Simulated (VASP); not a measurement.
# GaN (Cm) in VASP: notebook

Runs on GaN. Level: PBE. Tasks: single point.

Program: VASP 6.6.1. These are calculated values, not measurements. Logs are shortened: lines on timing, memory, paths and dates and some standing lists are left out, and cuts for length are marked.

## 1. The cell of the first run

The structure is monoclinic, space group Cm (No. 8). The conventional cell has a = 5.571 Å, b = 3.216 Å, c = 8.000 Å, α = 90.00°, β = 100.02°, γ = 90.00°. Ga (site symmetry m) has 4 N at 1.97 Å within 2.6 Å. Within 2.6 Å of Ga (site symmetry m) lie 4 N at 1.97 Å. Within 2.6 Å of Ga (site symmetry m) lie 4 N at 1.97 to 2.41 Å. N (site symmetry m) has 4 Ga at 1.97 to 2.41 Å within 2.6 Å. Within 2.6 Å of N (site symmetry m) lie 4 Ga at 1.97 Å. Within 2.6 Å of N (site symmetry m) lie 4 Ga at 1.97 Å.

## 2. Single point, PBE

INCAR

```
  ALGO = Normal
  EDIFF = 1E-7
  ENCUT = 520
  GGA = PE
  ISIF = 2
  ISMEAR = 0
  LASPH = T
  LCHARG = T
  LELF = T
  LREAL = F
  LVHAR = T
  LWAVE = F
  NBANDS = 36
  NELM = 80
  PREC = Accurate
  SIGMA = 0.05
```

KPOINTS

```
k-points
0
Gamma
  10 10 4
```

POSCAR

```
GaN
1.0
    2.2742384928     -2.2742384928      0.0000000000
    2.2742384928      0.0000000000     -2.2742384928
    7.9598347247      2.8427981159      2.8427981159
Ga N
3 3
Direct
    0.4062250000     -0.5937750000      0.7917000000
   -0.0104416667     -0.0104416667      0.4583666667
    0.5728916667      0.5728916667      0.1250333333
    0.0103916667      0.0103916667      0.8750333333
    0.5937250000     -0.4062750000      0.5417000000
    0.1770583333      0.1770583333      0.2083666667
```

Potentials or basis: VASP PAW PBE potentials, release 64 (Ga_d, N).

The run is started by

```console
$ cat potpaw_PBE.64/Ga_d/POTCAR potpaw_PBE.64/N/POTCAR > POTCAR
$ mpirun -np 1 vasp_std > vasp.out
```

OUTCAR:

```text
EDIFF = 1E-7
   ENCUT = 520
   GGA = PE
   ISIF = 2
   ISMEAR = 0
   LASPH = T
   LREAL = F
   NELM = 80
   PREC = Accurate

 ion  position               nearest neighbor table
   1  0.406  0.406  0.792-   4 1.97   4 1.97   4 1.97   5 1.97
   2  0.990  0.990  0.458-   5 1.97   5 1.97   5 1.97   6 1.97
   3  0.573  0.573  0.125-   6 1.97   6 1.97   6 1.97
   4  0.010  0.010  0.875-   1 1.97   1 1.97   1 1.97
   5  0.594  0.594  0.542-   2 1.97   2 1.97   2 1.97   1 1.97
   6  0.177  0.177  0.208-   2 1.97   3 1.97   3 1.97   3 1.97

  LATTYP: Found a base centered monoclinic cell.
 ALAT       =     5.5707238608
 B/A-ratio  =     0.5773502692
 C/A-ratio  =     1.4361406616
 COS(beta)  =    -0.1740776560

  Lattice vectors:

 A1 = (   2.2742384928,  -2.2742384928,   0.0000000000)
 A2 = (   2.2742384928,   0.0000000000,  -2.2742384928)
 A3 = (   3.4113577391,   5.1170366087,   5.1170366087)

Analysis of symmetry for initial positions (statically):
=====================================================================
 Subroutine PRICEL returns:
 Original cell was already a primitive cell.

 Routine SETGRP: Setting up the symmetry group for a
 base centered monoclinic supercell.

 Subroutine GETGRP returns: Found  2 space group operations
 (whereof  2 operations were pure point group operations)
 out of a pool of  4 trial point group operations.

The static configuration has the point symmetry C_1h.

Analysis of symmetry for dynamics (positions and initial velocities):
=====================================================================
 Subroutine PRICEL returns:
 Original cell was already a primitive cell.

 Routine SETGRP: Setting up the symmetry group for a
 base centered monoclinic supercell.

 Subroutine GETGRP returns: Found  2 space group operations
 (whereof  2 operations were pure point group operations)
 out of a pool of  4 trial point group operations.

The dynamic configuration has the point symmetry C_1h.

 Subroutine INISYM returns: Found  2 space group operations
 (whereof  2 operations are pure point group operations),
 and found     1 'primitive' translations

----------------------------------------------------------------------------------------

                                     Primitive cell

  volume of cell :      70.5764

  direct lattice vectors                    reciprocal lattice vectors
[... 97 lines left out ...]
   EDIFFG = 0.1E-05   stopping-criterion for IOM
   NSW    =      0    number of steps for IOM
   IBRION =     -1    ionic relax: 0-MD 1-quasi-New 2-CG
   NFREE  =      0    steps in history (QN), initial steepest desc. (CG)
   ISIF   =      2    stress and relaxation
   ISYM   =      2    0-nonsym 1-usesym 2-fastsym
   POTIM  = 0.5000    time-step for ionic-motion
   TEBEG  =    0.0;   TEEND  =   0.0 temperature during run
   PSTRESS=    0.0 pullay stress
   NELECT =      54.0000    total number of electrons
   NUPDOWN=      -1.0000    fix difference up-down
   EMIN   =  10.00;   EMAX   =-10.00  energy-range for DOS
   EFERMI =   0.00;   METHOD = LEGACY
   ISMEAR =     0;   SIGMA  =   0.05  broadening in eV -4-tet -1-fermi 0-gaus
   EFERMI_NEDOS =   21; number of points for ismear=-14 and -15
   IALGO  =     38    algorithm
   IMIX   =      4    mixing-type and parameters
     AMIX     =   0.40;   BMIX     =  1.00
     AMIX_MAG =   1.60;   BMIX_MAG =  1.00
  volume/ion in A,a.u.               =      11.76        79.38
  Fermi-wavevector in a.u.,A,eV,Ry     =   1.497337  2.829557 30.504523  2.242019
  Thomas-Fermi vector in A             =   2.609238
   LORBIT       =      0    0 simple, 1 ext, 2 COOP (PROOUT), +10 PAW based schemes
   GGA     = PE    functional components
   LHFCALC =     F    Hartree Fock is set to
   AEXX    =    0.0000 exact exchange contribution
   IVDW    =     0    specifies the selected vdW correction
   LEPSILON=     F    determine dielectric tensor
   LRPA    =     F    only Hartree local field effects (RPA)
 non-spin polarized calculation
 Gauss-broadening in eV      SIGMA  =   0.05
  energy-cutoff  :      520.00
  volume of cell :       70.58
 maximum number of plane-waves:      1930
   NGX = 11   NGY = 11   NGZ = 33

 number of electron      53.9999994 magnetization

 Free energy of the ion-electron system (eV)
  ---------------------------------------------------
  ext. energy  EPLUGINS =         0.00000000
  ---------------------------------------------------
  free energy    TOTEN  =       -35.43320179 eV

  energy without entropy =      -35.43320179  energy(sigma->0) =      -35.43320179

 E-fermi :   5.5532     XC(G=0): -11.5864

 val. band max:        5.2714722149   @ k =   0.0000   0.0000   0.0000
 cond. band min:       6.2317807796   @ k =   0.0000   0.0000   0.0000
 fundamental gap:      0.9603085647
 Fermi energy:         5.5531812789

 k-point     1 :       0.0000    0.0000    0.0000
  band No.  band energies     occupation
      1     -10.7523      2.00000
      2     -10.1025      2.00000
      3      -9.5990      2.00000
      4      -8.8817      2.00000
      5      -8.8365      2.00000
      6      -8.7315      2.00000
[... 925 lines left out ...]
     35      14.8941      0.00000
     36      15.5287      0.00000

 [... further k-points ...]

------------------------ aborting loop because EDIFF is reached ----------------------------------------

  FORCE on cell =-STRESS in cart. coord.  units (eV):
  Direction    XX          YY          ZZ          XY          YZ          ZX
  --------------------------------------------------------------------------------------
  -------------------------------------------------------------------------------------
  Total       -0.7995772     -1.0885894     -1.0885894      1.4618919     -0.9827855      1.4618930
  in kB      -18.1514654    -24.7124288    -24.7124288     33.1868906    -22.3105394     33.1869157
  external PRESSURE =     -22.5254410 kB  Pullay stress =       0.0000000 kB

 VOLUME and BASIS-vectors are now :
 -----------------------------------------------------------------------------
  energy-cutoff  :      520.00
  volume of cell :       70.58
      direct lattice vectors                 reciprocal lattice vectors
     2.274238493 -2.274238493  0.000000000     0.091605755 -0.348101868  0.091605755
     2.274238493  0.000000000 -2.274238493     0.091605755  0.091605755 -0.348101868
     7.959834725  2.842798116  2.842798116     0.073284604  0.073284604  0.073284604

 POSITION                                       TOTAL-FORCE (eV/Angst)
 -----------------------------------------------------------------------------------
      8.14951      1.32679      1.32679         0.192666     -0.095351     -0.095351
      8.14951     -0.94745     -0.94745         0.222446      0.222037      0.222037
      3.60103     -0.94745     -0.94745         0.401571     -0.462160     -0.462160
      7.01239      2.46391      2.46391        -0.340458      0.645421      0.645421
      7.01239      0.18967      0.18967        -0.275387     -0.201263     -0.201263
      2.46391      0.18967      0.18967        -0.200838     -0.108684     -0.108684
 -----------------------------------------------------------------------------------
    total drift:                               -0.000082     -0.000040     -0.000040

  FREE ENERGIE OF THE ION-ELECTRON SYSTEM (eV)
  ---------------------------------------------------
  free  energy   TOTEN  =       -35.4332017912 eV

  energy  without entropy=      -35.4332017912  energy(sigma->0) =      -35.43320179
```

OSZICAR:

```text
N       E                     dE             d eps       ncg     rms          rms(c)
DAV:   1     0.511103056901E+03    0.51110E+03   -0.25580E+04  9248   0.278E+03
DAV:   2     0.448005938492E+02   -0.46630E+03   -0.44280E+03  8848   0.604E+02
DAV:   3    -0.361877138040E+02   -0.80988E+02   -0.79117E+02  9656   0.184E+02
DAV:   4    -0.412438159533E+02   -0.50561E+01   -0.50139E+01 11304   0.473E+01
DAV:   5    -0.413427947828E+02   -0.98979E-01   -0.98752E-01 10084   0.688E+00    0.132E+01
DAV:   6    -0.352857054746E+02    0.60571E+01   -0.18040E+01 14816   0.574E+01    0.366E+00
DAV:   7    -0.354766758522E+02   -0.19097E+00   -0.26761E+00  9268   0.104E+01    0.328E+00
DAV:   8    -0.354436372073E+02    0.33039E-01   -0.22687E-01 13332   0.673E+00    0.835E-01
DAV:   9    -0.354326557142E+02    0.10981E-01   -0.68038E-02 13412   0.332E+00    0.435E-01
DAV:  10    -0.354332353754E+02   -0.57966E-03   -0.76206E-03  9304   0.649E-01    0.272E-01
DAV:  11    -0.354331645706E+02    0.70805E-04   -0.13962E-03 12464   0.571E-01    0.314E-02
DAV:  12    -0.354331975823E+02   -0.33012E-04   -0.33163E-04  9100   0.145E-01    0.253E-02
DAV:  13    -0.354332053124E+02   -0.77301E-05   -0.48725E-05 12340   0.655E-02    0.268E-02
DAV:  14    -0.354332017033E+02    0.36090E-05   -0.14108E-05 11768   0.629E-02    0.868E-03
DAV:  15    -0.354332019650E+02   -0.26170E-06   -0.24719E-06 10640   0.128E-02    0.479E-03
DAV:  16    -0.354332017927E+02    0.17233E-06   -0.49517E-07 10672   0.741E-03    0.132E-03
DAV:  17    -0.354332017912E+02    0.14834E-08   -0.75535E-08  5712   0.414E-03
   1 F= -.35433202E+02 E0= -.35433202E+02  d E =-.115370E-17
```

It took 4.8 min on 1 thread of Intel Xeon Platinum 8559C (Emerald Rapids), shared host; peak memory 0.35 GiB.

Results:

- Free energy: -35.4332 eV
- Pressure: -2.3 GPa
- Largest force: 0.974 eV/Å
- Band gap on the k mesh: 0.96 eV

Forces in eV/Å, atoms in the order of the input:
```
Ga   0.193 -0.095 -0.095
Ga   0.222  0.222  0.222
Ga   0.402 -0.462 -0.462
N   -0.340  0.645  0.645
N   -0.275 -0.201 -0.201
N   -0.201 -0.109 -0.109
```

Stress tensor (GPa, compression positive):
```
-1.82  3.32  3.32
 3.32 -2.47 -2.23
 3.32 -2.23 -2.47
```

## 3. Single point, PBE

INCAR

```
PREC = Accurate ; ENCUT = 520
EDIFF = 1E-6 ; ISMEAR = 0
SIGMA = 0.05 ; LREAL = False
LASPH = True ; NELM = 80
ALGO = Normal ; ISIF = 2
LWAVE = False ; LCHARG = True
GGA = PE ; LELF = True
LVHAR = True ; NBANDS = 36
```

KPOINTS

```
Automatic mesh
0
Gamma
  10 10 4
```

POSCAR

```
GaN
1.0
    2.2742384928     -2.2742384928      0.0000000000
    2.2742384928      0.0000000000     -2.2742384928
    8.7180658382      2.4636825592      2.4636825592
Ga N
3 3
Direct
    0.2742486100     -0.7257513900      0.7917000000
   -0.0868513900     -0.0868513900      0.4583666667
    0.5520486100      0.5520486100      0.1250333333
   -0.1354763900     -0.1354763900      0.8750333333
    0.5034236100     -0.4965763900      0.5417000000
    0.1423236100      0.1423236100      0.2083666667
```

Potentials or basis: VASP PAW PBE potentials, release 64 (Ga_d, N).

The run is started by

```console
$ cat potpaw_PBE.64/Ga_d/POTCAR potpaw_PBE.64/N/POTCAR > POTCAR
$ mpirun -np 1 vasp_std > vasp.out
```

OUTCAR:

```text
PREC = Accurate
   ENCUT = 520
   EDIFF = 1E-6
   ISMEAR = 0
   LREAL = False
   LASPH = True
   NELM = 80
   ISIF = 2
   GGA = PE

 ion  position               nearest neighbor table
   1  0.274  0.274  0.792-   4 1.97   4 1.97   5 1.97   4 1.97
   2  0.913  0.913  0.458-   5 1.97   5 1.97   6 1.97   5 1.97
   3  0.552  0.552  0.125-   6 1.97   6 1.97   6 1.97   4 2.02
   4  0.865  0.865  0.875-   1 1.97   1 1.97   1 1.97   3 2.02
   5  0.503  0.503  0.542-   2 1.97   2 1.97   1 1.97   2 1.97
   6  0.142  0.142  0.208-   3 1.97   2 1.97   3 1.97   3 1.97
[... 1145 lines left out ...]
  -------------------------------------------------------------------------------------
  Total        0.8475272     -0.6780432     -0.6780432      0.7358327     -1.4197132      0.7358332
  in kB       19.2399951    -15.3924836    -15.3924836     16.7043824    -32.2293794     16.7043917
  external PRESSURE =      -3.8483240 kB  Pullay stress =       0.0000000 kB

 VOLUME and BASIS-vectors are now :
 -----------------------------------------------------------------------------
  energy-cutoff  :      520.00
  volume of cell :       70.58
      direct lattice vectors                 reciprocal lattice vectors
     2.274238493 -2.274238493  0.000000000     0.079389211 -0.360318411  0.079389211
     2.274238493  0.000000000 -2.274238493     0.079389211  0.079389211 -0.360318411
     8.718065838  2.463682559  2.463682559     0.073284604  0.073284604  0.073284604

 POSITION                                       TOTAL-FORCE (eV/Angst)
 -----------------------------------------------------------------------------------
      8.14951      1.32679      1.32679         0.029900     -0.037489     -0.037489
      8.14951     -0.94745     -0.94745         0.068074      0.028654      0.028654
      3.60103     -0.94745     -0.94745         0.328842     -0.372864     -0.372864
     11.56086      0.18967      0.18967        -0.417760      0.444277      0.444277
      7.01239      0.18967      0.18967        -0.077822     -0.018336     -0.018336
      2.46391      0.18967      0.18967         0.068765     -0.044242     -0.044242
 -----------------------------------------------------------------------------------
    total drift:                               -0.000072     -0.000270     -0.000270

  FREE ENERGIE OF THE ION-ELECTRON SYSTEM (eV)
  ---------------------------------------------------
  free  energy   TOTEN  =       -36.2872585020 eV

  energy  without entropy=      -36.2872585020  energy(sigma->0) =      -36.28725850
```

stdout:

```text
POSCAR found type information on POSCAR GaN
 POSCAR found :  2 types and       6 ions
 scaLAPACK will be used
 LDA part: xc-table for (Slater+PW92), standard interpolation
 POSCAR, INCAR and KPOINTS ok, starting setup
 FFT: planning ... GRIDC
 FFT: planning ... GRID_SOFT
 FFT: planning ... GRID
 WAVECAR not read
 entering main loop
```

Wall time 4.3 min (1 thread of Intel Xeon Platinum 8559C (Emerald Rapids), shared host); peak memory 0.35 GiB.

Results:

| Quantity | Value |
| --- | --- |
| Free energy | -36.2873 eV |
| Pressure | -0.4 GPa |
| Largest force | 0.755 eV/Å |
| Band gap on the k mesh | 1.35 eV |

Forces in eV/Å, atoms in the order of the input:
```
Ga   0.030 -0.037 -0.037
Ga   0.068  0.029  0.029
Ga   0.329 -0.373 -0.373
N   -0.418  0.444  0.444
N   -0.078 -0.018 -0.018
N    0.069 -0.044 -0.044
```

Stress tensor (GPa, compression positive):
```
 1.92  1.67  1.67
 1.67 -1.54 -3.22
 1.67 -3.22 -1.54
```

(Continued in part 2 of 2.)
